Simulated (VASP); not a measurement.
# Ni (Im-3m) in VASP: a series of runs

The runs below take Ni through single point, relaxation of cell and atoms, with RPBE.

Everything below comes from runs of VASP 6.6.1. Logs are shortened: lines on timing, memory, paths and dates and some standing lists are left out, and cuts for length are marked.

### 1 The cell of the first run

Symmetry: Im-3m, No. 229, cubic system. The conventional cell has a = 2.823 Å, b = 2.823 Å, c = 2.823 Å, α = 90.00°, β = 90.00°, γ = 90.00°. Within 3.2 Å of Ni (site symmetry m-3m) lie 14 Ni at 2.44 to 2.82 Å.

### 2 Single point, RPBE

INCAR reads:

```
  PREC = Accurate
  ENCUT = 520
  EDIFF = 1E-6
  ISMEAR = -1
  SIGMA = 0.1
  LREAL = F
  LASPH = T
  NELM = 80
  ALGO = Normal
  ISIF = 2
  LWAVE = F
  LCHARG = F
  GGA = RP
  NBANDS = 11
```

KPOINTS reads:

```
Automatic mesh
0
Gamma
  16 16 16
```

POSCAR reads:

```
Ni
1.0
   -1.4113966800      1.4113966800      1.4113966800
    1.4113966800     -1.4113966800      1.4113966800
    1.4113966800      1.4113966800     -1.4113966800
Ni
1
Direct
    0.0000000000      0.0000000000      0.0000000000
```

Potentials or basis: VASP PAW PBE potentials, release 64 (Ni).

Launch:

```
cat potpaw_PBE.64/Ni/POTCAR > POTCAR
mpirun -np 1 vasp_std > vasp.out
```

OUTCAR:

```text
PREC = Accurate
   ENCUT = 520
   EDIFF = 1E-6
   ISMEAR = -1
   LREAL = F
   LASPH = T
   NELM = 80
   ISIF = 2
   GGA = RP

 ion  position               nearest neighbor table
   1  0.000  0.000  0.000-

  LATTYP: Found a body centered cubic cell.
 ALAT       =     2.8227933600

  Lattice vectors:

 A1 = (  -1.4113966800,   1.4113966800,   1.4113966800)
 A2 = (   1.4113966800,  -1.4113966800,   1.4113966800)
 A3 = (   1.4113966800,   1.4113966800,  -1.4113966800)

Analysis of symmetry for initial positions (statically):
=====================================================================
 Subroutine PRICEL returns:
 Original cell was already a primitive cell.

 Routine SETGRP: Setting up the symmetry group for a
 body centered cubic supercell.

 Subroutine GETGRP returns: Found 48 space group operations
 (whereof 48 operations were pure point group operations)
 out of a pool of 48 trial point group operations.

The static configuration has the point symmetry O_h .

Analysis of symmetry for dynamics (positions and initial velocities):
=====================================================================
 Subroutine PRICEL returns:
 Original cell was already a primitive cell.

 Routine SETGRP: Setting up the symmetry group for a
 body centered cubic supercell.

 Subroutine GETGRP returns: Found 48 space group operations
 (whereof 48 operations were pure point group operations)
 out of a pool of 48 trial point group operations.

The dynamic configuration has the point symmetry O_h .

 Subroutine INISYM returns: Found 48 space group operations
 (whereof 48 operations are pure point group operations),
 and found     1 'primitive' translations

----------------------------------------------------------------------------------------

                                     Primitive cell

  volume of cell :      11.2462

  direct lattice vectors                    reciprocal lattice vectors
    -1.411396680  1.411396680  1.411396680     0.000000000  0.354259017  0.354259017
     1.411396680 -1.411396680  1.411396680     0.354259017  0.000000000  0.354259017
     1.411396680  1.411396680 -1.411396680     0.354259017  0.354259017  0.000000000

  length of vectors
     2.444610759  2.444610759  2.444610759     0.500997906  0.500997906  0.500997906

  position of ions in fractional coordinates (direct lattice)
     0.000000000  0.000000000  0.000000000

  ion indices of the primitive-cell ions
   primitive index   ion index
                 1           1

----------------------------------------------------------------------------------------

 KPOINTS: Automatic mesh

Automatic generation of k-mesh.
 Grid dimensions read from file:
 generate k-points for:   16   16   16

 Generating k-lattice:

  Cartesian coordinates                     Fractional coordinates (reciprocal lattice)
     0.000000000  0.022141189  0.022141189     0.062500000  0.000000000  0.000000000
     0.022141189  0.000000000  0.022141189     0.000000000  0.062500000  0.000000000
     0.022141189  0.022141189  0.000000000     0.000000000  0.000000000  0.062500000

  Length of vectors
     0.031312369  0.031312369  0.031312369

  Shift w.r.t. Gamma in fractional coordinates (k-lattice)
     0.000000000  0.000000000  0.000000000

 Subroutine IBZKPT returns following result:
 ===========================================

 Found    145 irreducible k-points:

 Following reciprocal coordinates:
            Coordinates               Weight
  0.000000  0.000000  0.000000      1.000000
  0.062500  0.000000  0.000000     12.000000
  0.125000  0.000000  0.000000     12.000000
  0.187500  0.000000  0.000000     12.000000
  0.250000  0.000000  0.000000     12.000000
  0.312500  0.000000  0.000000     12.000000
[... 16 lines left out ...]
  0.187500  0.187500  0.000000     24.000000
  0.250000  0.187500  0.000000     48.000000
 [... further k-points ...]
   k-points           NKPTS =    145   k-points in BZ     NKDIM =    145   number of bands    NBANDS=     11
   number of dos      NEDOS =    301   number of ions     NIONS =      1
   total plane-waves  NPLWV =   5832
   dimension x,y,z NGX =    18 NGY =   18 NGZ =   18
   dimension x,y,z NGXF=    36 NGYF=   36 NGZF=   36
   ions per type =               1
   NGX,Y,Z   is equivalent  to a cutoff of  12.24, 12.24, 12.24 a.u.
   NGXF,Y,Z  is equivalent  to a cutoff of  24.48, 24.48, 24.48 a.u.
 SYSTEM =  unknown system
   PREC   = accura    normal or accurate (medium, high low for compatibility)
   ISTART =      0    job   : 0-new  1-cont  2-samecut
   ICHARG =      2    charge: 1-file 2-atom 10-const
   ISPIN  =      1    spin polarized calculation?
   LNONCOLLINEAR =      F non collinear calculations
   LSORBIT =      F    spin-orbit coupling
   LASPH  =      T    aspherical Exc in radial PAW
   ENCUT  =  520.0 eV  38.22 Ry    6.18 a.u.   4.55  4.55  4.55*2*pi/ulx,y,z
   NELM   =     80;   NELMIN=  2; NELMDL= -5     # of ELM steps
   EDIFF  = 0.1E-05   stopping-criterion for ELM
   LREAL  =      F    real-space projection
   EDIFFG = 0.1E-04   stopping-criterion for IOM
   NSW    =      0    number of steps for IOM
   IBRION =     -1    ionic relax: 0-MD 1-quasi-New 2-CG
   NFREE  =      0    steps in history (QN), initial steepest desc. (CG)
   ISIF   =      2    stress and relaxation
   ISYM   =      2    0-nonsym 1-usesym 2-fastsym
   POTIM  = 0.5000    time-step for ionic-motion
   TEBEG  =    0.0;   TEEND  =   0.0 temperature during run
   PSTRESS=    0.0 pullay stress
   NELECT =      10.0000    total number of electrons
   NUPDOWN=      -1.0000    fix difference up-down
   EMIN   =  10.00;   EMAX   =-10.00  energy-range for DOS
   EFERMI =   0.00;   METHOD = LEGACY
   ISMEAR =    -1;   SIGMA  =   0.10  broadening in eV -4-tet -1-fermi 0-gaus
   EFERMI_NEDOS =   21; number of points for ismear=-14 and -15
   IALGO  =     38    algorithm
   IMIX   =      4    mixing-type and parameters
     AMIX     =   0.40;   BMIX     =  1.00
     AMIX_MAG =   1.60;   BMIX_MAG =  1.00
  volume/ion in A,a.u.               =      11.25        75.89
  Fermi-wavevector in a.u.,A,eV,Ry     =   1.574245  2.974892 33.718615  2.478248
  Thomas-Fermi vector in A             =   2.675408
   LORBIT       =      0    0 simple, 1 ext, 2 COOP (PROOUT), +10 PAW based schemes
   GGA     = RP    functional components
   LHFCALC =     F    Hartree Fock is set to
   AEXX    =    0.0000 exact exchange contribution
   IVDW    =     0    specifies the selected vdW correction
   LEPSILON=     F    determine dielectric tensor
   LRPA    =     F    only Hartree local field effects (RPA)
 non-spin polarized calculation
  energy-cutoff  :      520.00
  volume of cell :       11.25
 maximum number of plane-waves:       321
   NGX =  9   NGY =  9   NGZ =  9

 number of electron      10.0000000 magnetization

 number of electron       9.9999985 magnetization

 Free energy of the ion-electron system (eV)
  ---------------------------------------------------
  ext. energy  EPLUGINS =         0.00000000
  ---------------------------------------------------
  free energy    TOTEN  =        -4.87455381 eV

  energy without entropy =       -4.80094027  energy(sigma->0) =       -4.83774704

 E-fermi :   8.8729     XC(G=0): -12.9321

 val. band max:        8.8704991375   @ k =  -0.3750   0.4375   0.1875
 cond. band min:       8.8798427139   @ k =  -0.4375  -0.4375   0.2500
 fundamental gap:      0.0093435765
 Fermi energy:         8.8729326806

 k-point     1 :       0.0000    0.0000    0.0000
  band No.  band energies     occupation
      1       0.2773      2.00000
      2       7.0673      2.00000
      3       7.0673      2.00000
      4       7.0673      2.00000
      5       8.3200      1.99209
      6       8.3200      1.99209
      7      34.9503      0.00000
      8      34.9503      0.00000
      9      34.9503      0.00000
     10      39.6530      0.00000
     11      39.6530      0.00000

 k-point     2 :       0.0625    0.0000    0.0000
  band No.  band energies     occupation
      1       0.4352      2.00000
      2       7.0313      2.00000
      3       7.0642      2.00000
      4       7.1380      2.00000
      5       8.2840      1.99448
      6       8.3228      1.99187
      7      33.6181      0.00000
      8      34.6322      0.00000
      9      34.7235      0.00000
     10      38.5032      0.00000
     11      38.6052      0.00000

 k-point     3 :       0.1250    0.0000    0.0000
  band No.  band energies     occupation
      1       0.9006      2.00000
      2       6.9297      2.00000
      3       7.0442      2.00000
      4       7.3433      2.00000
      5       8.2014      1.99758
      6       8.3320      1.99109
      7      30.7767      0.00000
      8      33.5389      0.00000
      9      34.2091      0.00000
     10      36.3167      0.00000
     11      37.3666      0.00000

 k-point     4 :       0.1875    0.0000    0.0000
  band No.  band energies     occupation
      1       1.6445      2.00000
      2       6.7800      2.00000
      3       6.9903      2.00000
      4       7.6625      1.99999
      5       8.1333      1.99877
      6       8.3491      1.98944
      7      27.5515      0.00000
      8      32.0415      0.00000
      9      33.6458      0.00000
     10      34.2405      0.00000
     11      36.5527      0.00000

 k-point     5 :       0.2500    0.0000    0.0000
  band No.  band energies     occupation
      1       2.5975      2.00000
      2       6.6069      2.00000
      3       6.9376      2.00000
      4       8.0595      1.99941
      5       8.1263      1.99886
      6       8.3745      1.98641
      7      24.3322      0.00000
      8      30.5940      0.00000
      9      32.3917      0.00000
     10      33.1522      0.00000
     11      36.0635      0.00000

 k-point     6 :       0.3125    0.0000    0.0000
  band No.  band energies     occupation
      1       3.5954      2.00000
      2       6.4374      2.00000
      3       7.0498      2.00000
      4       8.1746      1.99815
      5       8.4057      1.98148
      6       8.4824      1.96054
      7      21.2791      0.00000
      8      29.3750      0.00000
      9      30.8319      0.00000
     10      32.7668      0.00000
     11      35.8088      0.00000

 k-point     7 :       0.3750    0.0000    0.0000
  band No.  band energies     occupation
      1       4.3280      2.00000
      2       6.2965      2.00000
      3       7.6037      1.99999
      4       8.2524      1.99597
      5       8.4369      1.97477
      6       8.8648      1.04073
      7      18.5251      0.00000
      8      28.4614      0.00000
      9      29.6336      0.00000
     10      32.4958      0.00000
     11      35.7097      0.00000

 k-point     8 :       0.4375    0.0000    0.0000
  band No.  band energies     occupation
      1       4.6368      2.00000
      2       6.2036      2.00000
      3       8.2310      1.99675
      4       8.4603      1.96823
      5       8.6713      1.76493
      6       9.1346      0.13617
      7      16.3238      0.00000
      8      27.8966      0.00000
      9      28.8729      0.00000
     10      32.3361      0.00000
     11      35.6906      0.00000
[... 141 lines left out ...]
 k-point    19 :       0.2500    0.1250   -0.0000
  band No.  band energies     occupation
      1       3.9643      2.00000
      2       6.4469      2.00000
      3       6.7388      2.00000
      4       8.0960      1.99916
      5       8.4731      1.96397
      6       8.9358      0.69559
      7      21.5996      0.00000
      8      25.7004      0.00000
      9      29.7594      0.00000
     10      34.6010      0.00000
     11      38.9537      0.00000

 k-point    20 :       0.3125    0.1250    0.0000
  band No.  band energies     occupation
      1       4.6616      2.00000
      2       6.3158      2.00000
      3       7.0167      2.00000
      4       8.1815      1.99801
      5       8.5375      1.93248
      6       9.6065      0.00130
      7      18.8190      0.00000
      8      24.8940      0.00000
      9      28.8194      0.00000
     10      34.3605      0.00000
     11      39.1781      0.00000

 k-point    21 :       0.3750    0.1250    0.0000
  band No.  band energies     occupation
      1       4.9333      2.00000
      2       6.2352      2.00000
      3       7.4372      2.00000
      4       8.2407      1.99642
      5       8.6448      1.81466
      6      10.4672      0.00000
      7      16.5297      0.00000
      8      24.3860      0.00000
      9      28.2290      0.00000
     10      34.2105      0.00000
     11      39.1919      0.00000

 k-point    22 :       0.4375    0.1250    0.0000
  band No.  band energies     occupation
      1       4.9856      2.00000
      2       6.2079      2.00000
      3       7.6115      1.99999
      4       8.2520      1.99599
      5       8.7147      1.65902
      6      11.0433      0.00000
      7      15.4612      0.00000
      8      24.2114      0.00000
      9      28.0275      0.00000
     10      34.1601      0.00000
     11      39.1896      0.00000

 k-point    23 :       0.1875    0.1875    0.0000
  band No.  band energies     occupation
      1       3.9145      2.00000
      2       6.4902      2.00000
      3       6.5999      2.00000
      4       8.0535      1.99945
      5       8.4754      1.96313
      6       8.9774      0.52049
      7      23.2171      0.00000
      8      23.8994      0.00000
      9      29.8225      0.00000
     10      35.2166      0.00000
     11      38.3809      0.00000

 k-point    24 :       0.2500    0.1875    0.0000
  band No.  band energies     occupation
      1       4.7362      2.00000
      2       6.3383      2.00000
      3       6.6379      2.00000
      4       8.1168      1.99896
      5       8.5236      1.94100
      6       9.7429      0.00033
      7      20.5538      0.00000
      8      22.6885      0.00000
      9      28.8944      0.00000
     10      35.3050      0.00000
     11      38.9141      0.00000

 [... further k-points ...]
[... 5 lines left out ...]
  --------------------------------------------------------------------------------------
  -------------------------------------------------------------------------------------
  Total        0.0131398      0.0131398      0.0131398      0.0000000      0.0000000     -0.0000000
  in kB        1.8719368      1.8719368      1.8719368      0.0000000      0.0000000     -0.0000000
  external PRESSURE =       1.8719368 kB  Pullay stress =       0.0000000 kB

 VOLUME and BASIS-vectors are now :
 -----------------------------------------------------------------------------
  energy-cutoff  :      520.00
  volume of cell :       11.25
      direct lattice vectors                 reciprocal lattice vectors
    -1.411396680  1.411396680  1.411396680     0.000000000  0.354259017  0.354259017
     1.411396680 -1.411396680  1.411396680     0.354259017  0.000000000  0.354259017
     1.411396680  1.411396680 -1.411396680     0.354259017  0.354259017  0.000000000

 POSITION                                       TOTAL-FORCE (eV/Angst)
 -----------------------------------------------------------------------------------
      0.00000      0.00000      0.00000        -0.000000     -0.000000      0.000000
 -----------------------------------------------------------------------------------
    total drift:                                0.000000      0.000000      0.000000

  FREE ENERGIE OF THE ION-ELECTRON SYSTEM (eV)
  ---------------------------------------------------
  free  energy   TOTEN  =        -4.8745538112 eV

  energy  without entropy=       -4.8009402739  energy(sigma->0) =       -4.83774704
```

Run time: 16 s. Hardware: 1 thread of Intel Xeon Platinum 8175M at 2.50GHz (Skylake/Cascade Lake), shared host; peak memory 0.13 GiB.

What came out:

* Free energy: -4.8746 eV
* Pressure: 0.2 GPa
* Band gap on the k mesh: zero (band 5 reaches 9.23 eV, above the bottom of band 6 at 8.26 eV)

Caveat: the PAW data sets were made with another functional, which shifts forces and pressure a little; the run has no spin polarisation.

(Part 1 of 2 ends here.)
